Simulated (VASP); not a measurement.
Wanted: the native input for a VASP 6.6.1 run.

```
Task                   : single point
Functional             : PBE
Dispersion             : D3(BJ)
Potentials or basis    : VASP PAW PBE potentials, release 64 (Al, As)
Cutoff                 : 400 eV
k mesh                 : 9 × 9 × 1
Occupations            : gaussian, width 0.05 eV
Spin                   : no spin polarisation
Dipole correction      : yes
Further INCAR settings : ALGO = Normal; EDIFF = 1e-06; NBANDS = 16; NELMDL = -8
```

The structure of AlAs lies in POSCAR:

```
AlAs
1.0
    4.0381638297      0.0000000000      0.0000000000
   -2.0190819148      3.4971524611      0.0000000000
    0.0000000000      0.0000000000     18.4172773816
Al As
2 2
Direct
    0.3333333333      0.6666666667      0.2816573753
    0.6666666667      0.6666666667      0.4094186008
    0.6666666667      0.3333333333      0.2443357890
    0.3333333333      1.0000000000      0.4467490815
```

This cell differs from its parent crystal: layers slid over each other, then relaxed in part.

These files were run (other wordings do the same):

INCAR

```
ALGO = Normal
DIPOL = 0.5 0.5 0.346
EDIFF = 1E-6
ENCUT = 400
GGA = PE
GGA_COMPAT = False
IDIPOL = 3
ISIF = 2
ISMEAR = 0
IVDW = 12
LASPH = True
LCHARG = False
LDIPOL = True
LREAL = False
LWAVE = False
NBANDS = 16
NELM = 120
NELMDL = -8
PREC = Accurate
SIGMA = 0.05
```

KPOINTS

```
k-points
0
Gamma
  9 9 1
```

Potentials or basis: VASP PAW PBE potentials, release 64 (Al, As).

Command:

```sh
$ cat potpaw_PBE.64/Al/POTCAR potpaw_PBE.64/As/POTCAR > POTCAR
$ mpirun -np 1 vasp_std > vasp.out
```

It gave:

```json
{
  "Largest force": "0.593 eV/Å",
  "Band gap on the k mesh": "0.20 eV (least direct gap 0.26 eV)",
  "Dispersion energy per atom": "-0.214 eV"
}
```

Caveat: the cell differs from its parent crystal (layers slid over each other, then relaxed in part); semilocal functionals underestimate gaps, and a narrow one can read as zero.

Wall time 2.8 min on 1 thread of Intel(R) Xeon(R) Processor (Emerald Rapids), on a shared host, peak memory 0.35 GiB.
